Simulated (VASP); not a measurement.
# P (P6/mmm) in VASP: further runs

Runs on P. Level: BLYP. Tasks: single point, relaxation of cell and atoms.

Program: VASP 6.6.1. These are calculated values, not measurements. Logs are shortened: lines on timing, memory, paths and dates and some standing lists are left out, and cuts for length are marked.

## 1. The cell of the first run

It takes space group P6/mmm (No. 191, hexagonal). Conventional cell: a = 4.740 Å, b = 4.740 Å, c = 2.552 Å, α = 90.00°, β = 90.00°, γ = 120.00°. Within 3.4 Å of P (site symmetry 6/mmm) lie 14 P at 2.55 to 3.02 Å. Within 3.4 Å of P (site symmetry -6m2) lie 11 P at 2.55 to 3.02 Å.

This isn't the form of P at room conditions, which is orthorhombic.

## 2. Single point, BLYP

INCAR

```
SYSTEM = P
PREC = Accurate ; ENCUT = 520
EDIFF = 1E-7 ; ISMEAR = -1
SIGMA = 0.1 ; LREAL = .FALSE.
LASPH = .TRUE. ; NELM = 100
ALGO = Normal ; ISIF = 2
LWAVE = .FALSE. ; LCHARG = .TRUE.
GGA = B5 ; ALDAX = 1.0
AGGAX = 1.0 ; AGGAC = 1.0
ALDAC = 0.0 ; LELF = .TRUE.
LVHAR = .TRUE. ; NBANDS = 14
```

KPOINTS

```
Automatic mesh
0
G
  10 10 16
  0 0 0
```

POSCAR

```
P
1.0
    4.7399732064      0.0000000000      0.0000000000
   -2.3699866032      4.1049372100      0.0000000000
    0.0000000000      0.0000000000      2.5516507633
P
3
Direct
    0.0000000000      1.0000000000      0.0000000000
    0.3333333333      0.6666666667      0.5000000000
    0.6666666667      0.3333333333      0.5000000000
```

Potentials or basis: VASP PAW PBE potentials, release 64 (P).

Started as:

```
$ cat potpaw_PBE.64/P/POTCAR > POTCAR
$ mpirun -np 1 vasp_std > vasp.out
```

OUTCAR:

```text
SYSTEM = P
   PREC = Accurate
   ENCUT = 520
   EDIFF = 1E-7
   ISMEAR = -1
   LREAL = .FALSE.
   LASPH = .TRUE.
   NELM = 100
   ISIF = 2
   GGA = B5

 ion  position               nearest neighbor table
   1  0.000  0.000  0.000-
   2  0.333  0.667  0.500-   3 2.74   3 2.74   3 2.74
   3  0.667  0.333  0.500-   2 2.74   2 2.74   2 2.74

  LATTYP: Found a hexagonal cell.
 ALAT       =     4.7399732064
 C/A-ratio  =     0.5383259888

  Lattice vectors:

 A1 = (   4.7399732064,   0.0000000000,   0.0000000000)
 A2 = (  -2.3699866032,   4.1049372100,   0.0000000000)
 A3 = (   0.0000000000,   0.0000000000,   2.5516507633)

Analysis of symmetry for initial positions (statically):
=====================================================================
 Subroutine PRICEL returns:
 Original cell was already a primitive cell.

 Routine SETGRP: Setting up the symmetry group for a
 hexagonal supercell.

 Subroutine GETGRP returns: Found 24 space group operations
 (whereof 24 operations were pure point group operations)
 out of a pool of 24 trial point group operations.

The static configuration has the point symmetry D_6h.

Analysis of symmetry for dynamics (positions and initial velocities):
=====================================================================
 Subroutine PRICEL returns:
 Original cell was already a primitive cell.

 Routine SETGRP: Setting up the symmetry group for a
 hexagonal supercell.

 Subroutine GETGRP returns: Found 24 space group operations
 (whereof 24 operations were pure point group operations)
 out of a pool of 24 trial point group operations.

The dynamic configuration has the point symmetry D_6h.

 Subroutine INISYM returns: Found 24 space group operations
 (whereof 24 operations are pure point group operations),
 and found     1 'primitive' translations

----------------------------------------------------------------------------------------

                                     Primitive cell

  volume of cell :      49.6482

  direct lattice vectors                    reciprocal lattice vectors
     4.739973206  0.000000000  0.000000000     0.210971657  0.121804543  0.000000000
    -2.369986603  4.104937210  0.000000000     0.000000000  0.243609086  0.000000000
     0.000000000  0.000000000  2.551650763     0.000000000  0.000000000  0.391903161

  length of vectors
     4.739973206  4.739973206  2.551650763     0.243609086  0.243609086  0.391903161

  position of ions in fractional coordinates (direct lattice)
     0.000000000  0.000000000  0.000000000
     0.333333333  0.666666667  0.500000000
     0.666666667  0.333333333  0.500000000

  ion indices of the primitive-cell ions
   primitive index   ion index
                 1           1
                 2           2
                 3           3

----------------------------------------------------------------------------------------

 KPOINTS: Automatic mesh

Automatic generation of k-mesh.
 Grid dimensions read from file:
 generate k-points for:   10   10   16

 Generating k-lattice:

  Cartesian coordinates                     Fractional coordinates (reciprocal lattice)
     0.021097166  0.012180454  0.000000000     0.100000000 -0.000000000  0.000000000
     0.000000000  0.024360909  0.000000000     0.000000000  0.100000000  0.000000000
     0.000000000  0.000000000  0.024493948     0.000000000  0.000000000  0.062500000

  Length of vectors
     0.024360909  0.024360909  0.024493948

  Shift w.r.t. Gamma in fractional coordinates (k-lattice)
     0.000000000  0.000000000  0.000000000

 Subroutine IBZKPT returns following result:
 ===========================================

 Found    126 irreducible k-points:

 Following reciprocal coordinates:
            Coordinates               Weight
  0.000000  0.000000  0.000000      1.000000
  0.100000  0.000000  0.000000      6.000000
  0.200000  0.000000  0.000000      6.000000
  0.300000  0.000000  0.000000      6.000000
  0.400000  0.000000  0.000000      6.000000
  0.500000  0.000000  0.000000      3.000000
[... 16 lines left out ...]
  0.300000  0.100000  0.062500     24.000000
  0.400000  0.100000  0.062500     24.000000
 [... further k-points ...]
   k-points           NKPTS =    126   k-points in BZ     NKDIM =    126   number of bands    NBANDS=     14
   number of dos      NEDOS =    301   number of ions     NIONS =      3
   total plane-waves  NPLWV =  25920
   dimension x,y,z NGX =    36 NGY =   36 NGZ =   20
   dimension x,y,z NGXF=    72 NGYF=   72 NGZF=   40
   ions per type =               3
   NGX,Y,Z   is equivalent  to a cutoff of  12.63, 12.63, 13.03 a.u.
   NGXF,Y,Z  is equivalent  to a cutoff of  25.25, 25.25, 26.06 a.u.
 SYSTEM =  P
   PREC   = accura    normal or accurate (medium, high low for compatibility)
   ISTART =      0    job   : 0-new  1-cont  2-samecut
   ICHARG =      2    charge: 1-file 2-atom 10-const
   ISPIN  =      1    spin polarized calculation?
   LNONCOLLINEAR =      F non collinear calculations
   LSORBIT =      F    spin-orbit coupling
   LASPH  =      T    aspherical Exc in radial PAW
   ENCUT  =  520.0 eV  38.22 Ry    6.18 a.u.   8.81  8.81  4.74*2*pi/ulx,y,z
   NELM   =    100;   NELMIN=  2; NELMDL= -5     # of ELM steps
   EDIFF  = 0.1E-06   stopping-criterion for ELM
   LREAL  =      F    real-space projection
   EDIFFG = 0.1E-05   stopping-criterion for IOM
   NSW    =      0    number of steps for IOM
   IBRION =     -1    ionic relax: 0-MD 1-quasi-New 2-CG
   NFREE  =      0    steps in history (QN), initial steepest desc. (CG)
   ISIF   =      2    stress and relaxation
   ISYM   =      2    0-nonsym 1-usesym 2-fastsym
   POTIM  = 0.5000    time-step for ionic-motion
   TEBEG  =    0.0;   TEEND  =   0.0 temperature during run
   PSTRESS=    0.0 pullay stress
   NELECT =      15.0000    total number of electrons
   NUPDOWN=      -1.0000    fix difference up-down
   EMIN   =  10.00;   EMAX   =-10.00  energy-range for DOS
   EFERMI =   0.00;   METHOD = LEGACY
   ISMEAR =    -1;   SIGMA  =   0.10  broadening in eV -4-tet -1-fermi 0-gaus
   EFERMI_NEDOS =   21; number of points for ismear=-14 and -15
   IALGO  =     38    algorithm
   IMIX   =      4    mixing-type and parameters
     AMIX     =   0.40;   BMIX     =  1.00
     AMIX_MAG =   1.60;   BMIX_MAG =  1.00
  volume/ion in A,a.u.               =      16.55       111.68
  Fermi-wavevector in a.u.,A,eV,Ry     =   1.098510  2.075883 16.418482  1.206724
  Thomas-Fermi vector in A             =   2.234889
   LORBIT       =      0    0 simple, 1 ext, 2 COOP (PROOUT), +10 PAW based schemes
   GGA     = B5    functional components
   LHFCALC =     F    Hartree Fock is set to
   AEXX    =    0.0000 exact exchange contribution
   IVDW    =     0    specifies the selected vdW correction
   LEPSILON=     F    determine dielectric tensor
   LRPA    =     F    only Hartree local field effects (RPA)
 non-spin polarized calculation
  energy-cutoff  :      520.00
  volume of cell :       49.65
 maximum number of plane-waves:      1360
 NGX is ok and might be reduce to    36

 number of electron      15.0000003 magnetization

 Free energy of the ion-electron system (eV)
  ---------------------------------------------------
  ext. energy  EPLUGINS =         0.00000000
  ---------------------------------------------------
  free energy    TOTEN  =       -11.06993798 eV

  energy without entropy =      -11.01089251  energy(sigma->0) =      -11.04041525

 E-fermi :   8.3438     XC(G=0): -10.1800

 val. band max:        8.3306534704   @ k =   0.2000   0.2000   0.2500
 cond. band min:       8.3480242775   @ k =   0.1000   0.1000   0.4375
 fundamental gap:      0.0173708072
 Fermi energy:         8.3437946096

 k-point     1 :       0.0000    0.0000    0.0000
  band No.  band energies     occupation
      1      -6.5943      2.00000
      2      -1.2645      2.00000
      3      -1.1936      2.00000
      4       3.4493      2.00000
      5       3.4493      2.00000
      6       3.6544      2.00000
      7       3.6544      2.00000
      8      12.7147      0.00000
      9      12.9797      0.00000
     10      12.9797      0.00000
     11      15.8349      0.00000
     12      15.8650      0.00000
     13      16.3008      0.00000
     14      18.7436      0.00000

 k-point     2 :       0.1000    0.0000    0.0000
  band No.  band energies     occupation
      1      -6.5153      2.00000
      2      -1.4681      2.00000
      3      -1.3723      2.00000
      4       2.8471      2.00000
      5       3.1467      2.00000
      6       4.4020      2.00000
      7       4.6172      2.00000
      8      12.4251      0.00000
      9      12.7749      0.00000
     10      12.8053      0.00000
     11      15.7634      0.00000
     12      15.8003      0.00000
     13      16.4014      0.00000
     14      18.8702      0.00000

 k-point     3 :       0.2000    0.0000    0.0000
  band No.  band energies     occupation
      1      -6.2792      2.00000
      2      -2.1261      2.00000
      3      -1.6658      2.00000
      4       2.3032      2.00000
      5       3.4732      2.00000
      6       5.3786      2.00000
      7       6.0621      2.00000
      8      11.1616      0.00000
      9      12.2654      0.00000
     10      12.9535      0.00000
     11      15.5143      0.00000
     12      15.6706      0.00000
     13      16.5894      0.00000
     14      18.9860      0.00000

 k-point     4 :       0.3000    0.0000    0.0000
  band No.  band energies     occupation
      1      -5.8887      2.00000
      2      -2.9942      2.00000
      3      -1.9299      2.00000
      4       1.9114      2.00000
      5       4.2885      2.00000
      6       6.4800      2.00000
      7       7.6829      1.99731
      8       9.6661      0.00000
      9      11.3710      0.00000
     10      13.2440      0.00000
     11      15.1053      0.00000
     12      15.5418      0.00000
     13      16.6106      0.00000
     14      18.3261      0.00000

 k-point     5 :       0.4000    0.0000    0.0000
  band No.  band energies     occupation
      1      -5.3495      2.00000
      2      -3.8719      2.00000
      3      -2.1053      2.00000
      4       1.6753      2.00000
      5       5.3973      2.00000
      6       7.6793      1.99740
      7       8.1449      1.75916
      8       9.2341      0.00027
      9      10.2271      0.00000
     10      13.6337      0.00000
     11      14.6098      0.00000
[... 276 lines left out ...]
 k-point    22 :       0.2000    0.1000    0.0625
  band No.  band energies     occupation
      1      -5.9616      2.00000
      2      -2.4386      2.00000
      3      -1.9974      2.00000
      4       2.5238      2.00000
      5       3.5249      2.00000
      6       6.4837      2.00000
      7       7.0000      2.00000
      8      10.1162      0.00000
      9      11.9881      0.00000
     10      12.0503      0.00000
     11      14.5006      0.00000
     12      14.7159      0.00000
     13      17.6289      0.00000
     14      18.3311      0.00000

 k-point    23 :       0.3000    0.1000    0.0625
  band No.  band energies     occupation
      1      -5.4970      2.00000
      2      -3.3115      2.00000
      3      -2.2361      2.00000
      4       2.2364      2.00000
      5       4.5058      2.00000
      6       7.5974      1.99885
      7       8.5474      0.23086
      8       8.6568      0.08378
      9      11.1202      0.00000
     10      12.4140      0.00000
     11      14.0039      0.00000
     12      14.5769      0.00000
     13      16.6953      0.00000
     14      17.8636      0.00000

 k-point    24 :       0.4000    0.1000    0.0625
  band No.  band energies     occupation
      1      -4.8892      2.00000
      2      -4.1487      2.00000
      3      -2.3620      2.00000
      4       2.0888      2.00000
      5       5.7227      2.00000
      6       7.1178      1.99999
      7       8.7753      0.02638
      8       9.8479      0.00000
      9      10.0468      0.00000
     10      12.8995      0.00000
     11      13.4607      0.00000
     12      14.4700      0.00000
     13      15.3708      0.00000
     14      17.9108      0.00000

 [... further k-points ...]

------------------------ aborting loop because EDIFF is reached ----------------------------------------

  FORCE on cell =-STRESS in cart. coord.  units (eV):
  Direction    XX          YY          ZZ          XY          YZ          ZX
  --------------------------------------------------------------------------------------
  -------------------------------------------------------------------------------------
  Total       -0.2017810     -0.2017810      0.5039494      0.0000000     -0.0000000      0.0000000
  in kB       -6.5115923     -6.5115923     16.2627460      0.0000000     -0.0000000      0.0000000
  external PRESSURE =       1.0798538 kB  Pullay stress =       0.0000000 kB

 VOLUME and BASIS-vectors are now :
 -----------------------------------------------------------------------------
  energy-cutoff  :      520.00
  volume of cell :       49.65
      direct lattice vectors                 reciprocal lattice vectors
     4.739973206  0.000000000  0.000000000     0.210971657  0.121804543  0.000000000
    -2.369986603  4.104937210  0.000000000     0.000000000  0.243609086  0.000000000
     0.000000000  0.000000000  2.551650763     0.000000000  0.000000000  0.391903161

 POSITION                                       TOTAL-FORCE (eV/Angst)
 -----------------------------------------------------------------------------------
      0.00000      0.00000      0.00000        -0.000000      0.000000      0.000000
     -0.00000      2.73662      1.27583        -0.000000      0.000000      0.000000
      2.36999      1.36831      1.27583         0.000000     -0.000000      0.000000
 -----------------------------------------------------------------------------------
    total drift:                                0.000000     -0.000000     -0.000000

  FREE ENERGIE OF THE ION-ELECTRON SYSTEM (eV)
  ---------------------------------------------------
  free  energy   TOTEN  =       -11.0699379849 eV

  energy  without entropy=      -11.0108925080  energy(sigma->0) =      -11.04041525
```

It took 59 s on 1 thread of Intel Xeon Platinum 8488C (Sapphire Rapids), shared host; peak memory 0.2 GiB.

What came out:

```yaml
Free_energy: -11.0699 eV
Pressure: 0.1 GPa
Band_gap_on_the_k_mesh: zero (an odd number of electrons rules out a gap without spin polarisation)
```

Stress tensor (GPa, compression positive):
```
-0.65  0.00  0.00
 0.00 -0.65  0.00
 0.00  0.00  1.63
```

Caveat: the PAW data sets were made with another functional, which shifts forces and pressure a little; an odd number of electrons without spin polarisation forces a metal; a magnetic or distorted state may lie lower.

## 3. Relaxation of cell and atoms, BLYP

This run uses another cell than the first one, of 15.22 Å³/atom.

INCAR

```
SYSTEM = P
  PREC = Accurate
  ENCUT = 500
  EDIFF = 1E-7
  ISMEAR = -1
  SIGMA = 0.1
  LREAL = .False.
  LASPH = .True.
  NELM = 120
  ALGO = Normal
  ISIF = 3
  LWAVE = .False.
  LCHARG = .False.
  GGA = B5
  ALDAX = 1.0
  AGGAX = 1.0
  AGGAC = 1.0
  ALDAC = 0.0
  IBRION = 2
  NSW = 80
  EDIFFG = -0.01
  GGA_COMPAT = .False.
  NELMIN = 4
```

KPOINTS

```
Automatic mesh
0
Gamma
  8 8 12
  0 0 0
```

POSCAR

```
P
1.0
    4.4144220315      0.0000000000      0.0000000000
   -2.2072110158      3.8230016223      0.0000000000
    0.0000000000      0.0000000000      2.7060407053
P
3
Direct
    0.0000000000      0.0000000000      0.0000000000
    0.3333333333      0.6666666667      0.5000000000
    0.6666666667      0.3333333333      0.5000000000
```

Potentials or basis: VASP PAW PBE potentials, release 64 (P).

Started as:

```
$ cat potpaw_PBE.64/P/POTCAR > POTCAR
$ mpirun -np 1 vasp_std > vasp.out
```

OUTCAR:

```text
SYSTEM = P
   PREC = Accurate
   ENCUT = 500
   EDIFF = 1E-7
   ISMEAR = -1
   LREAL = .False.
   LASPH = .True.
   NELM = 120
   ISIF = 3
   GGA = B5
   IBRION = 2
   NSW = 80
   EDIFFG = -0.01
   NELMIN = 4

 ion  position               nearest neighbor table
   1  0.000  0.000  0.000-   2 2.89   3 2.89   2 2.89   3 2.89   3 2.89   3 2.89   2 2.89   2 2.89
                             3 2.89   3 2.89   2 2.89   2 2.89
   2  0.333  0.667  0.500-   3 2.55   3 2.55   3 2.55   1 2.89   1 2.89   1 2.89   1 2.89   1 2.89
                             1 2.89
   3  0.667  0.333  0.500-   2 2.55   2 2.55   2 2.55   1 2.89   1 2.89   1 2.89   1 2.89   1 2.89
                             1 2.89

  LATTYP: Found a hexagonal cell.
 ALAT       =     4.4144220315
 C/A-ratio  =     0.6130000000

  Lattice vectors:

[... 378 lines left out ...]

 val. band max:        8.2915528509   @ k =   0.3750  -0.0000   0.2500
 cond. band min:       8.3242542522   @ k =   0.1250  -0.0000   0.5000
 fundamental gap:      0.0327014013
 Fermi energy:         8.3159736940

 k-point     1 :       0.0000    0.0000    0.0000
  band No.  band energies     occupation
      1      -6.6030      2.00000
      2      -1.2937      2.00000
      3      -1.2078      2.00000
      4       3.4402      2.00000
      5       3.4402      2.00000
      6       3.6377      2.00000
      7       3.6377      2.00000
      8      12.6430      0.00000
      9      12.9437      0.00000
     10      12.9437      0.00000
     11      15.7637      0.00000
[... 309 lines left out ...]
 k-point    24 :       0.3750   -0.0000    0.1667
  band No.  band energies     occupation
      1      -4.9253      2.00000
      2      -3.0982      2.00000
      3      -1.5307      2.00000
      4       2.2618      2.00000
      5       5.5614      2.00000
      6       7.8085      1.98758
      7       8.7606      0.02318
      8       8.8117      0.01396
      9       9.7482      0.00000
     10      10.8098      0.00000
     11      10.9677      0.00000

 [... further k-points ...]
[... 5 lines left out ...]
  --------------------------------------------------------------------------------------
  -------------------------------------------------------------------------------------
  Total       -0.0015707     -0.0015707     -0.0243655      0.0000000     -0.0000000      0.0000000
  in kB       -0.0505621     -0.0505621     -0.7843450      0.0000000     -0.0000000      0.0000000
  external PRESSURE =      -0.2951564 kB  Pullay stress =       0.0000000 kB
[... 18 lines left out ...]
  FREE ENERGIE OF THE ION-ELECTRON SYSTEM (eV)
  ---------------------------------------------------
  free  energy   TOTEN  =       -11.0929013313 eV

  energy  without entropy=      -11.0416593110  energy(sigma->0) =      -11.06728032

 reached required accuracy - stopping structural energy minimisation
```

CONTCAR:

```text
P
   1.00000000000000
     4.7422343893912728   -0.0000000000044197   -0.0000000000000000
    -2.3711171947531766    4.1068954519094580    0.0000000000000000
    -0.0000000000000000    0.0000000000000000    2.5555348454330513
  P
     3
Direct
     0.0000000000000000    0.0000000000000000    0.0000000000000000
     0.3333333332999970    0.6666666667000030    0.5000000000000000
     0.6666666667000030    0.3333333332999970    0.5000000000000000

  0.00000000E+00  0.00000000E+00  0.00000000E+00
  0.00000000E+00  0.00000000E+00  0.00000000E+00
  0.00000000E+00  0.00000000E+00  0.00000000E+00
```

Run time: 4 min. Hardware: 1 thread of Intel Xeon 8481C, shared host; peak memory 0.17 GiB.

Results:

| Quantity | Value |
| --- | --- |
| Free energy | -11.0929 eV |
| Relaxed volume | 16.59 Å³/atom |
| Relaxed cell | a = 4.742 Å, b = 4.742 Å, c = 2.556 Å, α = 90.00°, β = 90.00°, γ = 120.00° |
| Space group after relaxing (to 0.1 Å) | P6/mmm (No. 191) |
| Energy gained by relaxing | 55.5 meV/atom |
| Ionic steps | 11 |
| Pressure after relaxing | 0.0 GPa |
| Band gap on the k mesh | zero (an odd number of electrons rules out a gap without spin polarisation) |

Step by step:
```tsv
step	energy change (eV)	largest force (eV/Å)	pressure (GPa)	volume (Å³)
1	0.0000	0.0000	6.60	45.67
2	-0.1185	0.0000	-0.57	49.92
3	-0.1195	0.0000	-1.24	50.41
4	-0.1453	0.0000	-0.87	50.05
5	-0.1621	0.0000	-0.11	49.61
6	-0.1373	0.0000	2.59	48.62
7	-0.1649	0.0000	0.26	49.44
8	-0.1656	0.0000	0.62	49.29
9	-0.1656	0.0000	0.56	49.31
10	-0.1666	0.0000	-0.11	49.84
11	-0.1666	0.0000	-0.03	49.77
```

Final structure:
```
P
1.0
     4.74223    0.00000    0.00000
    -2.37112    4.10690    0.00000
     0.00000    0.00000    2.55553
P
3
Direct
  0.00000 0.00000 0.00000
  0.33333 0.66667 0.50000
  0.66667 0.33333 0.50000
```

Caveat: the PAW data sets were made with another functional, which shifts forces and pressure a little; an odd number of electrons without spin polarisation forces a metal; a magnetic or distorted state may lie lower.

The gap in the log of VASP goes by the Fermi energy; the results here count the filled bands.